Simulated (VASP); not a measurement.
# H3C2N in VASP: notebook, part 2 of 3

VASP 6.6.1.

### Step 3. Single point, PBE+D3(BJ)

Contents of INCAR:

```
SYSTEM = H3C2N
PREC = Accurate
ENCUT = 520
EDIFF = 1E-6
ISMEAR = -1
SIGMA = 0.05
LREAL = Auto
LASPH = .TRUE.
NELM = 120
ALGO = Normal
ISIF = 2
LWAVE = .FALSE.
LCHARG = .FALSE.
GGA = PE
IVDW = 12
NBANDS = 72
GGA_COMPAT = .FALSE.
```

Contents of KPOINTS:

```
regular mesh
0
G
  1 1 1
  0 0 0
```

Contents of POSCAR:

```
H3C2N
1.0
    8.0517480000      0.0000000000      0.0000000000
    0.0000000000      8.0517480000      0.0000000000
    0.0000000000      0.0000000000      8.0517480000
C N H
12 6 18
Direct
    0.9798369249      0.6750211258      0.3227746323
    1.1131868509      0.7853449959      0.2707735016
    0.3560220712      0.0539137589      0.5548236234
    0.2851430522      0.1953240464      0.4825411824
    0.6839881228      0.4474556332      0.6875649859
    0.7610893933      0.5295123494      0.8205423220
    0.5727576174      0.9500918310      0.1115658364
    0.6703885914      1.0317386982      0.2408172735
    0.0979538853      0.2234049054      0.0502623778
   -0.0663210026      0.2009874129     -0.0287515208
    0.4909617142      0.4073525401      0.1238985622
    0.5274755246      0.5163599258      0.2632720249
    1.2196233663      0.8724440954      0.2283603511
    0.2283851904      0.3113361223      0.4193126760
    0.8011552274      0.6012980039      0.9384546064
    0.7646538367      1.0993016672      0.3304375646
   -0.1883317759      0.1759245322     -0.1084733402
    0.5439439982      0.5973112919      0.3791102255
    1.0272055211      0.5768933653      0.4044960175
    0.8842800346      0.7491292574      0.3903500209
    0.9219488737      0.6225853069      0.2111342779
    0.4497160120     -0.0125190207      0.4747416337
    0.4319558933      0.0760704384      0.6689975891
    0.2575465601     -0.0276834297      0.5946534839
    0.7463099938      0.5008229269      0.5758004349
    0.6889063095      0.3124538920      0.6963208486
    0.5576180477      0.4942901839      0.6620674169
    0.5765580344      1.0155558768     -0.0018132709
    0.6258268391      0.8225667271      0.0954451133
    0.4403764251      0.9426400329      0.1498183997
    0.0886763967      0.2506288076      0.1856988073
    0.1609588378      0.1039277434      0.0396187263
    0.1644736025      0.3324247108     -0.0041978462
    0.4652033322      0.4864036977      0.0152016680
    0.5886299472      0.3223523637      0.0846400061
    0.3754588445      0.3449934101      0.1642376289
```

Potentials or basis: VASP PAW PBE potentials, release 64 (C, N, H).

Launch:

```console
$ cat potpaw_PBE.64/C/POTCAR potpaw_PBE.64/N/POTCAR potpaw_PBE.64/H/POTCAR > POTCAR
$ mpirun -np 1 vasp_gam > vasp.out
```

OUTCAR:

```text
SYSTEM = H3C2N
   PREC = Accurate
   ENCUT = 520
   EDIFF = 1E-6
   ISMEAR = -1
   LREAL = Auto
   LASPH = .TRUE.
   NELM = 120
   ISIF = 2
   GGA = PE
   IVDW = 12
 IVDW          = 12

 ion  position               nearest neighbor table
   1  0.980  0.675  0.323-  19 1.10  21 1.10  20 1.12   2 1.46
   2  0.113  0.785  0.271-  13 1.16   1 1.46
   3  0.356  0.054  0.555-  24 1.08  23 1.12  22 1.13   4 1.40
   4  0.285  0.195  0.483-  14 1.16   3 1.40
   5  0.684  0.447  0.688-  26 1.09  27 1.10  25 1.12   6 1.40
   6  0.761  0.530  0.821-  15 1.16   5 1.40
   7  0.573  0.950  0.112-  28 1.05  30 1.11  29 1.12   8 1.46
   8  0.670  0.032  0.241-  16 1.18   7 1.46
   9  0.098  0.223  0.050-  32 1.09  31 1.11  33 1.12  10 1.48
  10  0.934  0.201  0.971-  17 1.19   9 1.48
  11  0.491  0.407  0.124-  35 1.09  34 1.10  36 1.11  12 1.45
  12  0.527  0.516  0.263-  18 1.15  11 1.45
  13  0.220  0.872  0.228-   2 1.16
  14  0.228  0.311  0.419-   4 1.16
  15  0.801  0.601  0.938-   6 1.16
  16  0.765  0.099  0.330-   8 1.18
  17  0.812  0.176  0.892-  10 1.19
[... 17 lines left out ...]
  35  0.589  0.322  0.085-  11 1.09
  36  0.375  0.345  0.164-  11 1.11

  LATTYP: Found a simple cubic cell.
 ALAT       =     8.0517480000

  Lattice vectors:

 A1 = (   8.0517480000,   0.0000000000,   0.0000000000)
 A2 = (   0.0000000000,   8.0517480000,   0.0000000000)
 A3 = (   0.0000000000,   0.0000000000,   8.0517480000)

Analysis of symmetry for initial positions (statically):
=====================================================================
 Subroutine PRICEL returns:
 Original cell was already a primitive cell.

 Routine SETGRP: Setting up the symmetry group for a
 simple cubic supercell.

 Subroutine GETGRP returns: Found  1 space group operations
 (whereof  1 operations were pure point group operations)
 out of a pool of 48 trial point group operations.

The static configuration has the point symmetry C_1 .

Analysis of symmetry for dynamics (positions and initial velocities):
=====================================================================
 Subroutine PRICEL returns:
 Original cell was already a primitive cell.

 Routine SETGRP: Setting up the symmetry group for a
 simple cubic supercell.

 Subroutine GETGRP returns: Found  1 space group operations
 (whereof  1 operations were pure point group operations)
 out of a pool of 48 trial point group operations.

The dynamic configuration has the point symmetry C_1 .

 Subroutine INISYM returns: Found  1 space group operations
 (whereof  1 operations are pure point group operations),
 and found     1 'primitive' translations

----------------------------------------------------------------------------------------

                                     Primitive cell

  volume of cell :     522.0000

  direct lattice vectors                    reciprocal lattice vectors
     8.051748000  0.000000000  0.000000000     0.124196634  0.000000000  0.000000000
     0.000000000  8.051748000  0.000000000     0.000000000  0.124196634  0.000000000
     0.000000000  0.000000000  8.051748000     0.000000000  0.000000000  0.124196634

  length of vectors
     8.051748000  8.051748000  8.051748000     0.124196634  0.124196634  0.124196634

  position of ions in fractional coordinates (direct lattice)
     0.979836925  0.675021126  0.322774632
[... 100 lines left out ...]

 Following reciprocal coordinates:
            Coordinates               Weight
  0.000000  0.000000  0.000000      1.000000
   k-points           NKPTS =      1   k-points in BZ     NKDIM =      1   number of bands    NBANDS=     72
   number of dos      NEDOS =    301   number of ions     NIONS =     36
   total plane-waves  NPLWV = 216000
   dimension x,y,z NGX =    60 NGY =   60 NGZ =   60
   dimension x,y,z NGXF=   120 NGYF=  120 NGZF=  120
   ions per type =              12   6  18
   NGX,Y,Z   is equivalent  to a cutoff of  12.39, 12.39, 12.39 a.u.
   NGXF,Y,Z  is equivalent  to a cutoff of  24.78, 24.78, 24.78 a.u.
 SYSTEM =  H3C2N
[... 18 lines left out ...]
   TEBEG  =    0.0;   TEEND  =   0.0 temperature during run
   PSTRESS=    0.0 pullay stress
   NELECT =      96.0000    total number of electrons
   NUPDOWN=      -1.0000    fix difference up-down
   EMIN   =  10.00;   EMAX   =-10.00  energy-range for DOS
   EFERMI =   0.00;   METHOD = LEGACY
   ISMEAR =    -1;   SIGMA  =   0.05  broadening in eV -4-tet -1-fermi 0-gaus
   EFERMI_NEDOS =   21; number of points for ismear=-14 and -15
   IALGO  =     38    algorithm
   IMIX   =      4    mixing-type and parameters
     AMIX     =   0.40;   BMIX     =  1.00
     AMIX_MAG =   1.60;   BMIX_MAG =  1.00
  volume/ion in A,a.u.               =      14.50        97.85
  Fermi-wavevector in a.u.,A,eV,Ry     =   0.930983  1.759303 11.792568  0.866729
  Thomas-Fermi vector in A             =   2.057429
   LORBIT       =      0    0 simple, 1 ext, 2 COOP (PROOUT), +10 PAW based schemes
   GGA     = PE    functional components
   LHFCALC =     F    Hartree Fock is set to
   AEXX    =    0.0000 exact exchange contribution
   IVDW    =    12    specifies the selected vdW correction
   LEPSILON=     F    determine dielectric tensor
   LRPA    =     F    only Hartree local field effects (RPA)
 non-spin polarized calculation
  energy-cutoff  :      520.00
  volume of cell :      522.00
 maximum number of plane-waves:      6999
 NGX is ok and might be reduce to    60

 number of electron      96.0000001 magnetization

 Free energy of the ion-electron system (eV)
  ---------------------------------------------------
  ext. energy  EPLUGINS =         0.00000000
  ---------------------------------------------------
  free energy    TOTEN  =      -220.35376555 eV

  energy without entropy =     -220.35376555  energy(sigma->0) =     -220.35376555

 E-fermi :  -3.2555     XC(G=0):  -6.1532

 val. band max:       -4.4603614306   @ k =   0.0000   0.0000   0.0000
 cond. band min:       1.5945526069   @ k =   0.0000   0.0000   0.0000
 fundamental gap:      6.0549140374
 Fermi energy:        -3.2554832666

 k-point     1 :       0.0000    0.0000    0.0000
  band No.  band energies     occupation
      1     -19.8593      2.00000
      2     -19.6946      2.00000
      3     -19.6486      2.00000
      4     -19.5859      2.00000
      5     -19.3500      2.00000
      6     -19.1946      2.00000
[... 52 lines left out ...]
     59       2.9776      0.00000
     60       3.0640      0.00000
 [bands above 60 left out]

------------------------ aborting loop because EDIFF is reached ----------------------------------------

 Edisp (eV)   -1.67071

 E8    (eV) :    -0.4045

  FORCE on cell =-STRESS in cart. coord.  units (eV):
  Direction    XX          YY          ZZ          XY          YZ          ZX
  --------------------------------------------------------------------------------------
  -------------------------------------------------------------------------------------
  Total      -3.37765     3.25681     3.46016     0.18431    -1.45197    -0.63795
  in kB     -10.36705     9.99614    10.62027     0.56572    -4.45653    -1.95807
  external pressure =        3.42 kB  Pullay stress =        0.00 kB

 VOLUME and BASIS-vectors are now :
 -----------------------------------------------------------------------------
  energy-cutoff  :      520.00
  volume of cell :      522.00
      direct lattice vectors                 reciprocal lattice vectors
     8.051748000  0.000000000  0.000000000     0.124196634  0.000000000  0.000000000
     0.000000000  8.051748000  0.000000000     0.000000000  0.124196634  0.000000000
     0.000000000  0.000000000  8.051748000     0.000000000  0.000000000  0.124196634

 POSITION                                       TOTAL-FORCE (eV/Angst)
 -----------------------------------------------------------------------------------
      7.88940      5.43510      2.59890        -0.197861      0.642571      0.205297
      0.91135      6.32340      2.18020        -0.683370     -0.684044      0.355210
      2.86660      0.43410      4.46730         2.028061     -1.524731      1.073049
      2.29590      1.57270      3.88530         0.193787      0.623627     -0.264975
      5.50730      3.60280      5.53610        -0.177596      0.628513     -2.180614
      6.12810      4.26350      6.60680        -0.707282      0.133709      0.920632
[... 28 lines left out ...]
      4.73950      2.59550      0.68150         0.232764     -0.115160      0.411370
      3.02310      2.77780      1.32240         0.343031     -0.191462     -0.348873
 -----------------------------------------------------------------------------------
    total drift:                               -0.017341     -0.000499     -0.001752

  FREE ENERGIE OF THE ION-ELECTRON SYSTEM (eV)
  ---------------------------------------------------
  free  energy   TOTEN  =      -222.0244726804 eV

  energy  without entropy=     -222.0244726803  energy(sigma->0) =     -222.02447268
```

It took 2.2 min on 1 thread of Intel Xeon 8481C, shared host; peak memory 0.47 GiB.

Results:

```yaml
Free_energy: -222.0245 eV
Pressure: 0.3 GPa
Largest_force: 2.873 eV/Å
Band_gap_on_the_k_mesh: 6.05 eV
Dispersion_energy_per_atom: -0.046 eV
```

Forces on the atoms (eV/Å):
```
C   -0.198  0.643  0.205
C   -0.683 -0.684  0.355
C    2.028 -1.525  1.073
C    0.194  0.624 -0.265
C   -0.178  0.629 -2.181
C   -0.707  0.134  0.921
C   -0.128 -1.161  1.807
C    1.089  0.615 -0.039
C   -1.026  0.635  0.187
C   -1.205 -0.299 -1.318
C   -0.691  0.738  0.041
C    0.029 -1.682 -1.973
N    0.146  0.386 -0.184
N   -0.463  0.715 -0.246
N    0.765  0.598  0.802
N   -1.104 -0.672 -0.533
N    2.265  0.237  1.752
N    0.323  1.596  1.637
H    0.095 -0.084 -0.085
H    0.310 -0.259 -0.259
H   -0.076 -0.105 -0.012
H   -0.958  0.356  0.123
H   -0.424  0.494 -0.334
H   -0.387 -0.697 -0.048
H   -0.049 -0.877  0.030
H    0.179 -0.027 -0.142
H    0.008 -0.164  0.516
H    0.456  0.831 -1.246
H   -0.362  0.544 -0.061
H    0.439 -0.265  0.024
H   -0.275 -0.175 -0.462
H    0.449  0.003 -0.117
H   -0.282 -0.734 -0.089
H   -0.157 -0.058  0.058
H    0.233 -0.115  0.411
H    0.343 -0.191 -0.349
```

Levels at points of the mesh, in eV from the valence-band top:
| k point | band 45 | band 46 | band 47 | band 48 | band 49 | band 50 | band 51 | band 52 |
| --- | --- | --- | --- | --- | --- | --- | --- | --- |
| (0.00, 0.00, 0.00) | -0.29 | -0.17 | -0.12 | 0.00 | 6.05 | 6.55 | 6.66 | 6.73 |

Caveat: the k points lie up to 0.78 Å⁻¹ apart.

[end of part 2 of 3]
